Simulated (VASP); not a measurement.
# Sn15O16 (a cell with a defect) in VASP: notebook

Runs on Sn15O16 (a cell with a defect). Level: PBE. Tasks: single point.

Program: VASP 6.6.1. These are calculated values, not measurements. Logs are shortened: lines on timing, memory, paths and dates and some standing lists are left out, and cuts for length are marked.

### Step 1. The cell of the first run

The cell holds a defect, 31 atoms: a = 9.248 Å, b = 9.248 Å, c = 9.248 Å, α = 107.47°, β = 107.47°, γ = 113.56°.

### Step 2. Single point, PBE, collinear spin (atoms taken out, then relaxed in part)

INCAR

```
SYSTEM = Sn15O16
PREC = Accurate
ENCUT = 520
EDIFF = 1E-7
ISMEAR = 0
SIGMA = 0.02
LREAL = Auto
LASPH = .True.
NELM = 150
ALGO = Normal
ISIF = 2
LWAVE = .False.
LCHARG = .False.
ISPIN = 2
MAGMOM = 0 0 0 0 0 0 0 0 0 0 0 0 0 0 0 0 0 0 0.5 0 0 0.5 0 0 0 0 0.5 0 0.5 0 0
LORBIT = 11
GGA = PE
NBANDS = 178
LUSENCCL = .False.
```

KPOINTS

```
regular mesh
0
Gamma
  3 3 3
  0 0 0
```

POSCAR

```
Sn15O16
1.0
   -7.7365256589      0.0000000000     -5.0662403107
    7.7365256589      0.0000000000     -5.0662403107
    0.0000000000     -7.7365256589      5.0662403107
Sn O
15 16
Direct
    0.5105323560      0.0105323560      0.7435366732
    0.5105323560      0.5169956827      0.2500000000
    0.0169956827      0.0105323560      0.2500000000
    0.2563458550      0.2563458550      0.7500000000
    0.7563458550      0.7563458550      0.7500000000
    0.7653858979      0.2653858979      0.2500000000
    0.0169956827      0.5169956827      0.7564633268
    0.7296960152      0.4861648236     -0.0064688084
    0.9861648236      0.7426336321      0.5064688084
    0.9861648236      0.2296960152     -0.0064688084
    0.4857422204      0.7415739656      0.0058317451
    0.7299104753      0.9857422204      0.4941682549
    0.2426336321      0.4861648236      0.5064688084
    0.2415739656      0.9857422204      0.0058317451
    0.4857422204      0.2299104753      0.4941682549
    0.7514333410      0.5033521913      0.2500000000
   -0.0095713554      0.7463899786      0.7491688404
    0.0033521913      0.2514333410      0.2500000000
    0.5269454266      0.7522824631      0.2500000000
    0.7472211383     -0.0087401958      0.7508311596
    0.2463899786      0.4904286446      0.7491688404
    0.2522824631      0.0269454266      0.2500000000
    0.4912598042      0.2472211383      0.7508311596
    0.7472211383      0.7463899786      0.5059613340
    0.9904286446      0.9912598042      0.9940386660
    0.0033521913      0.5033521913      0.5019188503
    0.5269454266      0.0269454266      0.5246629635
    0.7514333410      0.2514333410      0.9980811497
    0.2522824631      0.7522824631      0.9753370365
    0.2463899786      0.2472211383      0.5059613340
    0.4912598042      0.4904286446      0.9940386660
```

Potentials or basis: VASP PAW PBE potentials, release 64 (Sn_d, O).

Started as:

```bash
cat potpaw_PBE.64/Sn_d/POTCAR potpaw_PBE.64/O/POTCAR > POTCAR
mpirun -np 1 vasp_std > vasp.out
```

OUTCAR:

```text
SYSTEM = Sn15O16
   PREC = Accurate
   ENCUT = 520
   EDIFF = 1E-7
   ISMEAR = 0
   LREAL = Auto
   LASPH = .True.
   NELM = 150
   ISIF = 2
   ISPIN = 2
   LORBIT = 11
   GGA = PE

 ion  position               nearest neighbor table
   1  0.511  0.011  0.744-  27 2.12  23 2.25  20 2.25  28 2.28  12 3.51  15 3.51   8 3.57  10 3.57

   2  0.511  0.517  0.250-  19 2.12  31 2.25  24 2.25  16 2.28  12 3.51  11 3.51   9 3.57   8 3.57

   3  0.017  0.011  0.250-  22 2.12  25 2.25  30 2.25  18 2.28  15 3.51  14 3.51  13 3.57  10 3.57
[... 23 lines left out ...]
  18  0.003  0.251  0.250-   6 2.26  10 2.27  13 2.27   3 2.28
  19  0.527  0.752  0.250-   2 2.12  12 2.14  11 2.14
  20  0.747  0.991  0.751-   5 2.21  10 2.22   1 2.25  12 2.31
  21  0.246  0.490  0.749-   4 2.21  13 2.22   7 2.25  11 2.31
  22  0.252  0.027  0.250-   3 2.12  15 2.14  14 2.14
  23  0.491  0.247  0.751-   4 2.21   8 2.22   1 2.25  15 2.31
  24  0.747  0.746  0.506-   5 2.21   9 2.22   2 2.25  12 2.31
  25  0.990  0.991  0.994-   5 2.21  10 2.22   3 2.25  14 2.31
  26  0.003  0.503  0.502-   6 2.26   9 2.27  13 2.27   7 2.28
  27  0.527  0.027  0.525-   1 2.12  12 2.14  15 2.14
  28  0.751  0.251  0.998-   6 2.26   8 2.27  10 2.27   1 2.28
  29  0.252  0.752  0.975-   7 2.12  11 2.14  14 2.14
  30  0.246  0.247  0.506-   4 2.21  13 2.22   3 2.25  15 2.31
  31  0.491  0.490  0.994-   4 2.21   8 2.22   2 2.25  11 2.31

  LATTYP: Found a body centered tetragonal cell.
 ALAT       =    10.9410995125
 C/A-ratio  =     0.9260934525

  Lattice vectors:

 A1 = (  -7.7365256589,   0.0000000000,  -5.0662403107)
 A2 = (   7.7365256589,   0.0000000000,  -5.0662403107)
 A3 = (   0.0000000000,  -7.7365256589,   5.0662403107)

Analysis of symmetry for initial positions (statically):
=====================================================================
 Subroutine PRICEL returns:
 Original cell was already a primitive cell.

 Routine SETGRP: Setting up the symmetry group for a
 body centered tetragonal supercell.

 Subroutine GETGRP returns: Found  8 space group operations
 (whereof  1 operations were pure point group operations)
 out of a pool of 16 trial point group operations.

The static configuration has the point symmetry C_1 .
 The point group associated with its full space group is C_4v.

Analysis of symmetry for dynamics (positions and initial velocities):
=====================================================================
 Subroutine PRICEL returns:
 Original cell was already a primitive cell.

 Routine SETGRP: Setting up the symmetry group for a
 body centered tetragonal supercell.

 Subroutine GETGRP returns: Found  8 space group operations
[... 205 lines left out ...]
  free energy    TOTEN  =      -176.07377097 eV

  energy without entropy =     -176.07110048  energy(sigma->0) =     -176.07243572

 E-fermi :   4.9303     XC(G=0):  -9.4973

 val. band max:        4.9207912353   @ k =   0.3333   0.3333   0.0000
 cond. band min:       5.1719012775   @ k =   0.3333   0.3333   0.0000
 fundamental gap:      0.2511100422
 Fermi energy:         4.9303429903

 spin component 1

 k-point     1 :       0.0000    0.0000    0.0000
  band No.  band energies     occupation
      1     -16.3228      1.00000
      2     -16.2793      1.00000
      3     -16.2793      1.00000
      4     -16.2661      1.00000
      5     -16.2507      1.00000
      6     -16.2378      1.00000
[... 997 lines left out ...]
    164       8.4154      0.00000
    165       8.5012      0.00000
 Fermi energy:         4.9303429903

 spin component 2

 k-point     1 :       0.0000    0.0000    0.0000
  band No.  band energies     occupation
      1     -16.3228      1.00000
      2     -16.2793      1.00000
      3     -16.2793      1.00000
      4     -16.2661      1.00000
      5     -16.2507      1.00000
      6     -16.2378      1.00000
[... 997 lines left out ...]
    164       8.4154      0.00000
    165       8.5012      0.00000
 [bands above 165 left out]

------------------------ aborting loop because EDIFF is reached ----------------------------------------

  FORCE on cell =-STRESS in cart. coord.  units (eV):
  Direction    XX          YY          ZZ          XY          YZ          ZX
  --------------------------------------------------------------------------------------
  -------------------------------------------------------------------------------------
  Total       -1.7636101     -1.7636101     -1.8389197      0.0000000      0.0000000      0.0000000
  in kB       -4.6591365     -4.6591365     -4.8580907      0.0000000      0.0000000      0.0000000
  external PRESSURE =      -4.7254546 kB  Pullay stress =       0.0000000 kB

 VOLUME and BASIS-vectors are now :
 -----------------------------------------------------------------------------
  energy-cutoff  :      520.00
  volume of cell :      606.47
      direct lattice vectors                 reciprocal lattice vectors
    -7.736525659  0.000000000 -5.066240311    -0.064628494 -0.064628494 -0.098692515
     7.736525659  0.000000000 -5.066240311     0.064628494 -0.064628494 -0.098692515
     0.000000000 -7.736525659  5.066240311     0.000000000 -0.129256987 -0.000000000

 POSITION                                       TOTAL-FORCE (eV/Angst)
 -----------------------------------------------------------------------------------
     -3.86826     -5.75239      1.12710        -0.000000     -0.023861      0.085413
      0.05000     -1.93413     -3.93914        -0.023861     -0.000000      0.085413
     -0.05000     -1.93413      1.12710         0.023861     -0.000000      0.085413
      0.00000     -5.80239      1.20226        -0.000000     -0.000000      0.083102
      0.00000     -5.80239     -3.86398         0.000000     -0.000000      0.083102
     -3.86826     -1.93413     -3.95558        -0.000000     -0.000000      0.080422
[... 23 lines left out ...]
      0.00643     -3.91438      0.06257        -0.011520     -0.002081     -0.005980
     -0.00643     -7.69041      0.06257         0.011520      0.002081     -0.005980
 -----------------------------------------------------------------------------------
    total drift:                                0.000008      0.000004     -0.001788

  FREE ENERGIE OF THE ION-ELECTRON SYSTEM (eV)
  ---------------------------------------------------
  free  energy   TOTEN  =      -176.0737709664 eV

  energy  without entropy=     -176.0711004785  energy(sigma->0) =     -176.07243572

 total charge

# of ion       s       p       d       tot
------------------------------------------
    1        1.228   0.799  10.076  12.103
    2        1.228   0.799  10.076  12.103
    3        1.228   0.799  10.076  12.103
    4        1.206   0.820  10.083  12.109
    5        1.206   0.820  10.083  12.109
    6        1.244   0.759  10.059  12.063
[... 23 lines left out ...]
   30        1.579   3.419   0.000   4.998
   31        1.579   3.419   0.000   4.998
--------------------------------------------------
tot         43.649  66.558 151.087 261.294

 magnetization (x)

# of ion       s       p       d       tot
------------------------------------------
    1       -0.000  -0.000   0.000  -0.000
    2       -0.000  -0.000   0.000  -0.000
    3       -0.000  -0.000   0.000  -0.000
    4        0.000   0.000   0.000   0.000
    5        0.000   0.000   0.000   0.000
    6       -0.000  -0.000   0.000  -0.000
[... 23 lines left out ...]
   30       -0.000  -0.000   0.000  -0.000
   31       -0.000  -0.000   0.000  -0.000
--------------------------------------------------
tot         -0.000  -0.000   0.000  -0.000
```

stdout:

```text
Offloading initialized ...    1 GPUs detected
 POSCAR found type information on POSCAR SnO
 POSCAR found :  2 types and      31 ions
 scaLAPACK will be used selectively (only on CPU)
 LDA part: xc-table for (Slater+PW92), standard interpolation
 POSCAR, INCAR and KPOINTS ok, starting setup
 FFT: planning ... GRIDC
 FFT: planning ... GRID_SOFT
 FFT: planning ... GRID
 WAVECAR not read
 entering main loop
```

Wall time 6.5 min (1 × NVIDIA H100 80GB with 1 thread of AMD EPYC 7R13 (Zen 3), shared host); peak memory 2.2 GiB.

What came out:

* Free energy: -176.0738 eV
* Pressure: -0.5 GPa
* Largest force: 0.089 eV/Å
* Band gap on the k mesh: zero (filled and empty bands overlap)
* Net moment: 0.00 μB per cell
* Valence electrons inside the program's atomic spheres: Sn 12.10, 12.11, 12.06, 12.08 (each value once); O 4.98, 5.00 (each value once)

Forces on the atoms (eV/Å):
```
Sn   0.000 -0.024  0.085
Sn  -0.024  0.000  0.085
Sn   0.024  0.000  0.085
Sn   0.000  0.000  0.083
Sn   0.000  0.000  0.083
Sn   0.000  0.000  0.080
Sn   0.000  0.024  0.085
Sn  -0.002 -0.002 -0.072
Sn  -0.002  0.002 -0.072
Sn   0.002 -0.002 -0.072
Sn  -0.028  0.028 -0.073
Sn  -0.028 -0.028 -0.073
Sn   0.002  0.002 -0.072
Sn   0.028  0.028 -0.073
Sn   0.028 -0.028 -0.073
O    0.008  0.000 -0.006
O    0.002 -0.012 -0.006
O   -0.008  0.000 -0.006
O    0.006  0.000  0.015
O   -0.002  0.012 -0.006
O   -0.002 -0.012 -0.006
O   -0.006  0.000  0.015
O    0.002  0.012 -0.006
O    0.012 -0.002 -0.006
O   -0.012  0.002 -0.006
O    0.000 -0.008 -0.006
O    0.000  0.006  0.015
O    0.000  0.008 -0.006
O    0.000 -0.006  0.015
O   -0.012 -0.002 -0.006
O    0.012  0.002 -0.006
```

Caveat: the cell differs from its parent crystal (atoms taken out, then relaxed in part); spin-orbit coupling is left out, which moves the levels of the heavy elements.

### Step 3. Single point, PBE, collinear spin (atoms taken out, then relaxed in part)

INCAR

```
SYSTEM = Sn15O16
PREC = Accurate ; ENCUT = 520
EDIFF = 1E-7 ; ISMEAR = 0
SIGMA = 0.02 ; LREAL = Auto
LASPH = .True. ; NELM = 150
ALGO = Normal ; ISIF = 2
LWAVE = .False. ; LCHARG = .False.
ISPIN = 2 ; MAGMOM = 0 0 0 0 0 0 0 0 0 0 0 0 0 0 0 0 0 0 0.75 0 0 0.75 0 0 0 0 0.75 0 0.75 0 0
LORBIT = 11 ; GGA = PE
NELECT = 307.0 ; NBANDS = 178
LUSENCCL = .False.
```

KPOINTS

```
Automatic mesh
0
Gamma
  3 3 3
  0 0 0
```

POSCAR

```
Sn15O16
1.0
   -7.7365256589      0.0000000000     -5.0662403107
    7.7365256589      0.0000000000     -5.0662403107
    0.0000000000     -7.7365256589      5.0662403107
Sn O
15 16
Direct
    0.5091876427      0.0091876427      0.7423616895
    0.5091876427      0.5168259532      0.2500000000
    0.0168259532      0.0091876427      0.2500000000
    0.2564242563      0.2564242563      0.7500000000
    0.7564242563      0.7564242563      0.7500000000
    0.7632581384      0.2632581384      0.2500000000
    0.0168259532      0.5168259532      0.7576383105
    0.7303819038      0.4860331022     -0.0056511984
    0.9860331022      0.7416843006      0.5056511984
    0.9860331022      0.2303819038     -0.0056511984
    0.4871663509      0.7436720470      0.0065056961
    0.7306606548      0.9871663509      0.4934943039
    0.2416843006      0.4860331022      0.5056511984
    0.2436720470      0.9871663509      0.0065056961
    0.4871663509      0.2306606548      0.4934943039
    0.7500923556      0.5011503925      0.2500000000
   -0.0081296504      0.7470676601      0.7487679255
    0.0011503925      0.2500923556      0.2500000000
    0.5254717481      0.7521734263      0.2500000000
    0.7482997346     -0.0068975759      0.7512320745
    0.2470676601      0.4918703496      0.7487679255
    0.2521734263      0.0254717481      0.2500000000
    0.4931024241      0.2482997346      0.7512320745
    0.7482997346      0.7470676601      0.5051973105
    0.9918703495      0.9931024241      0.9948026895
    0.0011503925      0.5011503925      0.5010580369
    0.5254717481      0.0254717481      0.5232983218
    0.7500923556      0.2500923556      0.9989419631
    0.2521734263      0.7521734263      0.9767016782
    0.2470676601      0.2482997346      0.5051973105
    0.4931024241      0.4918703495      0.9948026895
```

Potentials or basis: VASP PAW PBE potentials, release 64 (Sn_d, O).

Started as:

```bash
cat potpaw_PBE.64/Sn_d/POTCAR potpaw_PBE.64/O/POTCAR > POTCAR
mpirun -np 1 vasp_std > vasp.out
```

It took 7.1 min on 1 × NVIDIA H100 80GB with 1 thread of AMD EPYC 7R13 (Zen 3), shared host; peak memory 2.2 GiB.

It converged, with:

```
Free energy                                           : -170.9062 eV
Largest force                                         : 0.093 eV/Å
Net moment                                            : 0.00 μB per cell
Valence electrons inside the program's atomic spheres : Sn 12.12, 12.13, 12.09, 12.10 (each value once); O 4.99, 5.00, 5.01 (each value once)
```

Forces on the atoms (eV/Å):
```
Sn   0.000 -0.023  0.088
Sn  -0.023  0.000  0.088
Sn   0.023  0.000  0.088
Sn   0.000  0.000  0.093
Sn   0.000  0.000  0.093
Sn   0.000  0.000  0.077
Sn   0.000  0.023  0.088
Sn  -0.014 -0.014 -0.079
Sn  -0.014  0.014 -0.079
Sn   0.014 -0.014 -0.079
Sn  -0.014  0.014 -0.086
Sn  -0.014 -0.014 -0.086
Sn   0.014  0.014 -0.079
Sn   0.014  0.014 -0.086
Sn   0.014 -0.014 -0.086
O    0.016  0.000 -0.001
O    0.003 -0.019  0.000
O   -0.016  0.000 -0.001
O    0.016  0.000  0.012
O   -0.003  0.019  0.000
O   -0.003 -0.019  0.000
O   -0.016  0.000  0.012
O    0.003  0.019  0.000
O    0.019 -0.003  0.000
O   -0.019  0.003  0.000
O    0.000 -0.016 -0.001
O    0.000  0.016  0.012
O    0.000  0.016 -0.001
O    0.000 -0.016  0.012
O   -0.019 -0.003  0.000
O    0.019  0.003  0.000
```

Levels at points of the mesh, in eV from the Fermi level:
Spin up:
```csv
k point,band 149,band 150,band 151,band 152,band 153,band 154,band 155,band 156,band 157,band 158
"(0.00, 0.00, 0.00)",-1.54,-1.34,-1.33,-1.33,-1.22,0.28,0.95,0.95,2.05,2.09
```
Spin down:
| k point | band 150 | band 151 | band 152 | band 153 | band 154 | band 155 | band 156 | band 157 |
| --- | --- | --- | --- | --- | --- | --- | --- | --- |
| (0.00, 0.00, 0.00) | -1.34 | -1.33 | -1.33 | -1.22 | 0.28 | 0.95 | 0.95 | 2.05 |

Caveat: the cell carries a net charge on a neutralising background, which shifts energy and pressure; the cell differs from its parent crystal (atoms taken out, then relaxed in part); the cell is charged against a uniform background, so pressure and absolute levels hang on convention; spin-orbit coupling is left out, which moves the levels of the heavy elements.

### Step 4. Single point, PBE, collinear spin (atoms taken out, then relaxed in part)

INCAR

```
SYSTEM = Sn15O16
PREC = Accurate
ENCUT = 520
EDIFF = 1E-7
ISMEAR = 0
SIGMA = 0.02
LREAL = Auto
LASPH = .TRUE.
NELM = 150
ALGO = Normal
ISIF = 2
LWAVE = .FALSE.
LCHARG = .FALSE.
ISPIN = 2
MAGMOM = 0 0 0 0 0 0 0 0 0 0 0 0 0 0 0 0 0 0 0.5 0 0 0.5 0 0 0 0 0.5 0 0.5 0 0
LORBIT = 11
GGA = PE
NBANDS = 178
NELECT = 308.0
LUSENCCL = .FALSE.
```

KPOINTS

```
Automatic mesh
0
G
  3 3 3
  0 0 0
```

POSCAR

```
Sn15O16
1.0
   -7.7365256589      0.0000000000     -5.0662403107
    7.7365256589      0.0000000000     -5.0662403107
    0.0000000000     -7.7365256589      5.0662403107
Sn O
15 16
Direct
    0.5076601086      0.0076601086      0.7406241517
    0.5076601086      0.5170359569      0.2500000000
    0.0170359569      0.0076601086      0.2500000000
    0.2571474820      0.2571474820      0.7500000000
    0.7571474820      0.7571474820      0.7500000000
    0.7609470461      0.2609470461      0.2500000000
    0.0170359569      0.5170359569      0.7593758483
    0.7315889163      0.4855967292     -0.0040078128
    0.9855967292      0.7396045420      0.5040078128
    0.9855967292      0.2315889163     -0.0040078128
    0.4885112674      0.7461425160      0.0076312486
    0.7308800188      0.9885112674      0.4923687514
    0.2396045420      0.4855967292      0.5040078128
    0.2461425160      0.9885112674      0.0076312486
    0.4885112674      0.2308800188      0.4923687514
    0.7482922453      0.4990512827      0.2500000000
   -0.0067436709      0.7477798710      0.7483887291
   -0.0009487173      0.2482922453      0.2500000000
    0.5236963287      0.7528260561      0.2500000000
    0.7493911419     -0.0051324000      0.7516112709
    0.2477798710      0.4932563291      0.7483887291
    0.2528260561      0.0236963287      0.2500000000
    0.4948676000      0.2493911419      0.7516112709
    0.7493911419      0.7477798710      0.5045235419
    0.9932563291      0.9948676000      0.9954764581
   -0.0009487173      0.4990512827      0.5007590374
    0.5236963287      0.0236963287      0.5208702726
    0.7482922453      0.2482922453      0.9992409626
    0.2528260561      0.7528260561      0.9791297274
    0.2477798710      0.2493911419      0.5045235419
    0.4948676000      0.4932563291      0.9954764581
```

Started as:

```bash
cat potpaw_PBE.64/Sn_d/POTCAR potpaw_PBE.64/O/POTCAR > POTCAR
mpirun -np 1 vasp_std > vasp.out
```

Wall time 7.7 min (1 × NVIDIA H100 80GB with 1 thread of AMD EPYC 7R13 (Zen 3), shared host); peak memory 2.2 GiB.

The run converged. Its results:

- Free energy: -165.4698 eV
- Largest force: 0.102 eV/Å
- Net moment: 0.00 μB per cell
- Valence electrons inside the program's atomic spheres: Sn 12.15, 12.11, 12.13, 12.14 (each value once); O 5.00, 5.01, 5.02 (each value once)

Forces in eV/Å, atoms in the order of the input:
```
Sn   0.000 -0.022  0.094
Sn  -0.022  0.000  0.094
Sn   0.022  0.000  0.094
Sn   0.000  0.000  0.087
Sn   0.000  0.000  0.087
Sn   0.000  0.000  0.070
Sn   0.000  0.022  0.094
Sn   0.004  0.004 -0.082
Sn   0.004 -0.004 -0.082
Sn  -0.004  0.004 -0.082
Sn  -0.037  0.037 -0.088
Sn  -0.037 -0.037 -0.088
Sn  -0.004 -0.004 -0.082
Sn   0.037  0.037 -0.088
Sn   0.037 -0.037 -0.088
O    0.001  0.000  0.008
O   -0.009 -0.013 -0.008
O   -0.001  0.000  0.008
O    0.017  0.000  0.022
O    0.009  0.013 -0.008
O    0.009 -0.013 -0.008
O   -0.017  0.000  0.022
O   -0.009  0.013 -0.008
O    0.013  0.009 -0.008
O   -0.013 -0.009 -0.008
O    0.000 -0.001  0.008
O    0.000  0.017  0.022
O    0.000  0.001  0.008
O    0.000 -0.017  0.022
O   -0.013  0.009 -0.008
O    0.013 -0.009 -0.008
```

Levels at points of the mesh, in eV from the Fermi level:
Spin up:
```
           k point  band 152  band 153  band 154  band 155  band 156  band 157
(0.00, 0.00, 0.00)     -1.72     -1.63     -0.11      0.52      0.52      1.65
```
Spin down:
| k point | band 151 | band 152 | band 153 | band 154 | band 155 | band 156 | band 157 | band 158 |
| --- | --- | --- | --- | --- | --- | --- | --- | --- |
| (0.00, 0.00, 0.00) | -1.72 | -1.72 | -1.63 | -0.11 | 0.52 | 0.52 | 1.65 | 1.66 |

Caveat: the cell carries a net charge on a neutralising background, which shifts energy and pressure; the cell differs from its parent crystal (atoms taken out, then relaxed in part); the cell is charged against a uniform background, so pressure and absolute levels hang on convention; spin-orbit coupling is left out, which moves the levels of the heavy elements.

[end of part 1 of 2]

The gap in the log of VASP goes by the Fermi energy; the results here count the filled bands.